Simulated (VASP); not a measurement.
Here is a VASP 6.6.1 calculation.

File INCAR:

```
SYSTEM = GaSb
PREC     = Accurate       ! precision mode
ENCUT    = 400            ! plane-wave cutoff, eV
EDIFF    = 1E-6           ! SCF threshold, eV
ISMEAR   = 0              ! smearing method
SIGMA    = 0.01           ! smearing width, eV
LREAL    = .FALSE.        ! projectors in reciprocal space
LASPH    = .TRUE.         ! aspherical terms in the spheres
NELM     = 120            ! most SCF steps
ALGO     = Normal         ! electronic algorithm
ISIF     = 2              ! what is computed and relaxed
LWAVE    = .FALSE.        ! write WAVECAR
LCHARG   = .TRUE.         ! write CHGCAR
LDIPOL   = .TRUE.       
IDIPOL   = 3            
DIPOL    = 0.5 0.5 0.333
LELF     = .TRUE.         ! ELF
LVHAR    = .TRUE.       
LVACPOTAV= .TRUE.       
NBANDS   = 16             ! bands
GGA_COMPAT= .FALSE.      
NELMDL   = -8
```

Contents of KPOINTS:

```
Automatic mesh
0
G
  12 12 1
  0 0 0
```

Contents of POSCAR:

```
GaSb
1.0
    4.3260952118      0.0000000000      0.0000000000
   -2.1630476059      3.7465083526      0.0000000000
    0.0000000000      0.0000000000     24.6000000000
Ga Sb
1 1
Direct
    0.3333333333      0.6666666667      0.3202174010
    0.6666666667      0.3333333333      0.3464492656
```

Potentials or basis: VASP PAW LDA potentials, release 64 (Ga_d, Sb).

Command:

```bash
$ cat potpaw_LDA.64/Ga_d/POTCAR potpaw_LDA.64/Sb/POTCAR > POTCAR
$ mpirun -np 1 vasp_std > vasp.out
```

(1) Predict the largest force.

(2) Predict the band gap on the k mesh.

Answers

(1) 0.047 eV/Å.

(2) 0.76 eV (least direct gap 0.85 eV).

Caveat: semilocal functionals underestimate gaps, and a narrow one can read as zero; spin-orbit coupling is left out, which moves the levels of the heavy elements.

Cost: the LDA single point behind this (2 atoms in its input) took 1.9 min on one MPI rank of Intel Xeon 8481C. The host was shared with other jobs, which can slow a run.
